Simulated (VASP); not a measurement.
# Ir (R-3m) in VASP: single point with PBE

Aim: the single point of Ir with PBE.

Program: VASP 6.6.1. These are calculated values, not measurements. Logs are shortened: lines on timing, memory, paths and dates and some standing lists are left out, and cuts for length are marked.

### 1 The cell of the first run

The structure is trigonal, space group R-3m (No. 166). Conventional cell: a = 4.016 Å, b = 4.016 Å, c = 9.258 Å, α = 90.00°, β = 90.00°, γ = 120.00°. Ir (site symmetry 3m) has 4 Ir at 2.31 to 2.44 Å within 3.1 Å.

### 2 Single point, PBE (equal xy, yz and zx shear strains of -4 %)

INCAR

```
SYSTEM = Ir
PREC = Accurate
ENCUT = 520
EDIFF = 1E-7
ISMEAR = -1
SIGMA = 0.05
LREAL = .FALSE.
LASPH = .TRUE.
NELM = 100
ALGO = Normal
ISIF = 2
LWAVE = .FALSE.
LCHARG = .FALSE.
GGA = PE
NBANDS = 16
```

KPOINTS

```
Automatic mesh
0
G
  12 12 12
  0 0 0
```

POSCAR

```
Ir
1.0
   -0.1113548921      2.7281948571      2.7281948571
    2.7281948571     -0.1113548921      2.7281948571
    2.7281948571      2.7281948571     -0.1113548921
Ir
2
Direct
    0.0000000000      0.0000000000      0.0000000000
    0.2500000000      0.2500000000      0.2500000000
```

Potentials or basis: VASP PAW PBE potentials, release 64 (Ir).

Launch:

```console
$ cat potpaw_PBE.64/Ir/POTCAR > POTCAR
$ mpirun -np 1 vasp_std > vasp.out
```

OUTCAR:

```text
SYSTEM = Ir
   PREC = Accurate
   ENCUT = 520
   EDIFF = 1E-7
   ISMEAR = -1
   LREAL = .FALSE.
   LASPH = .TRUE.
   NELM = 100
   ISIF = 2
   GGA = PE

 ion  position               nearest neighbor table
   1  0.000  0.000  0.000-   2 2.31   2 2.44   2 2.44   2 2.44
   2  0.250  0.250  0.250-   1 2.31   1 2.44   1 2.44   1 2.44

  LATTYP: Found a trigonal (rhomboedric) cell.
 ALAT       =     3.8598567679
 COS(alpha) =     0.4588014981

  Lattice vectors:

 A1 = (  -0.1113548921,   2.7281948571,   2.7281948571)
 A2 = (   2.7281948571,  -0.1113548921,   2.7281948571)
 A3 = (   2.7281948571,   2.7281948571,  -0.1113548921)

Analysis of symmetry for initial positions (statically):
=====================================================================
 Subroutine PRICEL returns:
 Original cell was already a primitive cell.

 Routine SETGRP: Setting up the symmetry group for a
 trigonal (rhombohedral) supercell.

 Subroutine GETGRP returns: Found 12 space group operations
 (whereof  6 operations were pure point group operations)
 out of a pool of 12 trial point group operations.

The static configuration has the point symmetry C_3v.
 The point group associated with its full space group is D_3d.

Analysis of symmetry for dynamics (positions and initial velocities):
=====================================================================
 Subroutine PRICEL returns:
 Original cell was already a primitive cell.

 Routine SETGRP: Setting up the symmetry group for a
 trigonal (rhombohedral) supercell.

 Subroutine GETGRP returns: Found 12 space group operations
 (whereof  6 operations were pure point group operations)
 out of a pool of 12 trial point group operations.

The dynamic configuration has the point symmetry C_3v.
 The point group associated with its full space group is D_3d.

 Subroutine INISYM returns: Found 12 space group operations
 (whereof  6 operations are pure point group operations),
 and found     1 'primitive' translations

----------------------------------------------------------------------------------------

                                     Primitive cell

  volume of cell :      43.0972

  direct lattice vectors                    reciprocal lattice vectors
    -0.111354892  2.728194857  2.728194857    -0.172415832  0.179752676  0.179752676
[... 77 lines left out ...]
   PREC   = accura    normal or accurate (medium, high low for compatibility)
   ISTART =      0    job   : 0-new  1-cont  2-samecut
   ICHARG =      2    charge: 1-file 2-atom 10-const
   ISPIN  =      1    spin polarized calculation?
   LNONCOLLINEAR =      F non collinear calculations
   LSORBIT =      F    spin-orbit coupling
   LASPH  =      T    aspherical Exc in radial PAW
   ENCUT  =  520.0 eV  38.22 Ry    6.18 a.u.   7.18  7.18  7.18*2*pi/ulx,y,z
   NELM   =    100;   NELMIN=  2; NELMDL= -5     # of ELM steps
   EDIFF  = 0.1E-06   stopping-criterion for ELM
   LREAL  =      F    real-space projection
   EDIFFG = 0.1E-05   stopping-criterion for IOM
   NSW    =      0    number of steps for IOM
   IBRION =     -1    ionic relax: 0-MD 1-quasi-New 2-CG
   NFREE  =      0    steps in history (QN), initial steepest desc. (CG)
   ISIF   =      2    stress and relaxation
   ISYM   =      2    0-nonsym 1-usesym 2-fastsym
   POTIM  = 0.5000    time-step for ionic-motion
   TEBEG  =    0.0;   TEEND  =   0.0 temperature during run
   PSTRESS=    0.0 pullay stress
   NELECT =      18.0000    total number of electrons
   NUPDOWN=      -1.0000    fix difference up-down
   EMIN   =  10.00;   EMAX   =-10.00  energy-range for DOS
   EFERMI =   0.00;   METHOD = LEGACY
   ISMEAR =    -1;   SIGMA  =   0.05  broadening in eV -4-tet -1-fermi 0-gaus
   EFERMI_NEDOS =   21; number of points for ismear=-14 and -15
   IALGO  =     38    algorithm
   IMIX   =      4    mixing-type and parameters
     AMIX     =   0.40;   BMIX     =  1.00
     AMIX_MAG =   1.60;   BMIX_MAG =  1.00
  volume/ion in A,a.u.               =      21.55       145.42
  Fermi-wavevector in a.u.,A,eV,Ry     =   1.223721  2.312498 20.374638  1.497494
  Thomas-Fermi vector in A             =   2.358822
   LORBIT       =      0    0 simple, 1 ext, 2 COOP (PROOUT), +10 PAW based schemes
   GGA     = PE    functional components
   LHFCALC =     F    Hartree Fock is set to
   AEXX    =    0.0000 exact exchange contribution
   IVDW    =     0    specifies the selected vdW correction
   LEPSILON=     F    determine dielectric tensor
   LRPA    =     F    only Hartree local field effects (RPA)
 non-spin polarized calculation
  energy-cutoff  :      520.00
  volume of cell :       43.10
 maximum number of plane-waves:      1175
 NGX is ok and might be reduce to    30
   NGX = 15   NGY = 15   NGZ = 15

 number of electron      17.9999999 magnetization

 Free energy of the ion-electron system (eV)
  ---------------------------------------------------
  ext. energy  EPLUGINS =         0.00000000
  ---------------------------------------------------
  free energy    TOTEN  =       -15.62688869 eV

  energy without entropy =      -15.60990015  energy(sigma->0) =      -15.61839442

 E-fermi :   5.2152     XC(G=0): -11.1664

 val. band max:        5.2000810282   @ k =  -0.4167   0.3333   0.1667
 cond. band min:       5.2152697108   @ k =  -0.3333   0.1667   0.0833
 fundamental gap:      0.0151886825
 Fermi energy:         5.2151831373

 k-point     1 :       0.0000    0.0000    0.0000
  band No.  band energies     occupation
      1      -2.7777      2.00000
      2       0.1125      2.00000
      3       0.1125      2.00000
      4       0.2362      2.00000
      5       0.6911      2.00000
      6       0.6911      2.00000
[... 433 lines left out ...]
      3       0.0325      2.00000
      4       0.1790      2.00000
      5       0.8397      2.00000
      6       1.2653      2.00000
[... 8 lines left out ...]
     15      15.5710      0.00000
     16      19.1974      0.00000

 [... further k-points ...]
[... 5 lines left out ...]
  --------------------------------------------------------------------------------------
  -------------------------------------------------------------------------------------
  Total        0.2217165      0.2217165      0.2217165      1.5070691      1.5070691      1.5070691
  in kB        8.2425019      8.2425019      8.2425019     56.0265975     56.0265975     56.0265975
  external PRESSURE =       8.2425019 kB  Pullay stress =       0.0000000 kB

 VOLUME and BASIS-vectors are now :
 -----------------------------------------------------------------------------
  energy-cutoff  :      520.00
  volume of cell :       43.10
      direct lattice vectors                 reciprocal lattice vectors
    -0.111354892  2.728194857  2.728194857    -0.172415832  0.179752676  0.179752676
     2.728194857 -0.111354892  2.728194857     0.179752676 -0.172415832  0.179752676
     2.728194857  2.728194857 -0.111354892     0.179752676  0.179752676 -0.172415832

 POSITION                                       TOTAL-FORCE (eV/Angst)
 -----------------------------------------------------------------------------------
      0.00000      0.00000      0.00000        -0.825627     -0.825627     -0.825627
      1.33626      1.33626      1.33626         0.825627      0.825627      0.825627
 -----------------------------------------------------------------------------------
    total drift:                                0.000000     -0.000000      0.000000

  FREE ENERGIE OF THE ION-ELECTRON SYSTEM (eV)
  ---------------------------------------------------
  free  energy   TOTEN  =       -15.6268886864 eV

  energy  without entropy=      -15.6099001533  energy(sigma->0) =      -15.61839442
```

stdout:

```text
POSCAR found type information on POSCAR Ir
 POSCAR found :  1 types and       2 ions
 scaLAPACK will be used
 LDA part: xc-table for (Slater+PW92), standard interpolation
 POSCAR, INCAR and KPOINTS ok, starting setup
 FFT: planning ... GRIDC
 FFT: planning ... GRID_SOFT
 FFT: planning ... GRID
 WAVECAR not read
 entering main loop
```

Wall time 3.9 min (1 thread of Intel Xeon 8259CL, shared host); peak memory 0.25 GiB.

Results:

| Quantity | Value |
| --- | --- |
| Free energy | -15.6269 eV |
| Pressure | 0.8 GPa |
| Largest force | 1.430 eV/Å |
| Band gap on the k mesh | zero (bands 9 and 10 overlap by 1.56 eV) |

Forces on the atoms (eV/Å):
```
Ir  -0.826 -0.826 -0.826
Ir   0.826  0.826  0.826
```

Stress tensor (GPa, compression positive):
```
0.82 5.60 5.60
5.60 0.82 5.60
5.60 5.60 0.82
```

Levels at points of the mesh, in eV from the Fermi level:
| k point | band 6 | band 7 | band 8 | band 9 | band 10 | band 11 | band 12 | band 13 |
| --- | --- | --- | --- | --- | --- | --- | --- | --- |
| (0.00, 0.00, 0.00) | -4.52 | -1.98 | -1.98 | -1.22 | 0.77 | 0.77 | 10.71 | 10.78 |
| (0.50, 0.00, 0.00) | -4.48 | -2.01 | -0.99 | -0.81 | 0.17 | 0.32 | 1.32 | 8.77 |
| (0.50, 0.50, 0.00) | -3.62 | -2.65 | -2.32 | 0.45 | 0.66 | 1.87 | 2.02 | 3.34 |
| (0.50, 0.50, 0.50) | -4.53 | -1.70 | -1.35 | -1.35 | 0.22 | 0.22 | 1.77 | 8.17 |

Caveat: the cell differs from its parent crystal (equal xy, yz and zx shear strains of -4 %); spin-orbit coupling is left out, which moves the levels of the heavy elements; forces of over 1 eV/Å act on the atoms, so gaps and moduli don't describe the material at rest.
